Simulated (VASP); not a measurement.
Wanted: the native input for a VASP 6.6.1 run.

```
Task                   : single point
Functional             : PBE
Potentials or basis    : VASP PAW PBE potentials, release 64 (Nb_sv, Te)
Cutoff                 : 520 eV
k mesh                 : 6 × 6 × 4
Occupations            : gaussian, width 0.2 eV
Spin                   : no spin polarisation
Dipole correction      : no
Further INCAR settings : ALGO = Normal; EDIFF = 1e-07; NBANDS = 27
```

The structure of NbTe lies in POSCAR:

```
NbTe
1.0
    1.7564770197      2.7702205346      0.0000000000
    0.0000000000      0.0000000000     -4.4475694270
   -5.2694310592      2.7702205346      0.0000000000
Nb Te
2 2
Direct
    0.0000000000      0.0000000000      1.0000000000
    0.5000000000      0.0000000000      0.5000000000
    0.2500000000      0.5000000000      0.7500000000
    0.7500000000      0.5000000000      0.2500000000
```

These files were run (other wordings do the same):

INCAR

```
  PREC = Accurate
  ENCUT = 520
  EDIFF = 1E-7
  ISMEAR = 0
  SIGMA = 0.2
  LREAL = False
  LASPH = True
  NELM = 80
  ALGO = Normal
  ISIF = 2
  LWAVE = False
  LCHARG = False
  GGA = PE
  NBANDS = 27
```

KPOINTS

```
regular mesh
0
Gamma
  6 6 4
```

Potentials or basis: VASP PAW PBE potentials, release 64 (Nb_sv, Te).

The run is started by

```console
$ cat potpaw_PBE.64/Nb_sv/POTCAR potpaw_PBE.64/Te/POTCAR > POTCAR
$ mpirun -np 1 vasp_std > vasp.out
```

Results of the run:

* Pressure: -0.2 GPa
* Band gap on the k mesh: zero (bands 19 and 20 overlap by 1.47 eV)

Caveat: spin-orbit coupling is left out, which moves the levels of the heavy elements.

Wall time 2.1 min on 1 thread of Intel(R) Xeon(R) Platinum 8259CL CPU @ 2.50GHz (Skylake/Cascade Lake), on a shared host, peak memory 0.26 GiB.
